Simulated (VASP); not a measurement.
**NaF: single point with PBE**

The system is NaF.

```
CELL_PARAMETERS angstrom
3.86806 0.00000 0.00000
-1.93403 3.34984 0.00000
0.00000 0.00000 4.55138
ATOMIC_POSITIONS crystal
Na 0.33333 0.66667 0.93750
Na 0.66667 0.33333 0.43750
F 0.33333 0.66667 0.43750
F 0.66667 0.33333 0.93750
```

```yaml
Program: VASP 6.6.1
Task: single point
Functional: PBE
Potentials_or_basis: VASP PAW PBE potentials, release 64 (Na_pv, F)
Cutoff: 520 eV
k_mesh: 12 × 12 × 6
Occupations: gaussian, width 0.01 eV
Spin: no spin polarisation
```

The pressure is 2.5 GPa. The band gap on the k mesh is 5.68 eV.

Stress tensor (GPa, compression positive):
```
2.29 0.00 0.00
0.00 2.29 0.00
0.00 0.00 2.94
```

Levels at points of the mesh, in eV from the valence-band top:
```csv
k point,band 12,band 13,band 14,band 15,band 16,band 17
"(0.00, 0.00, 0.00)",-0.30,-0.30,0.00,5.68,12.86,12.98
"(0.50, 0.00, 0.00)",-0.62,-0.36,-0.17,8.83,10.41,12.92
"(0.00, 0.00, 0.50)",-0.46,-0.46,-0.46,7.98,7.98,16.44
"(0.50, 0.00, 0.50)",-0.48,-0.26,-0.26,9.89,9.89,12.46
```

Run time: 39 s on 1 thread of Intel(R) Xeon(R) 6975P-C (Granite Rapids) (shared host), peak memory 0.22 GiB.

Caveat: the structure was generated, so it needn't be the stable form of NaF. A k mesh can miss the band edges.
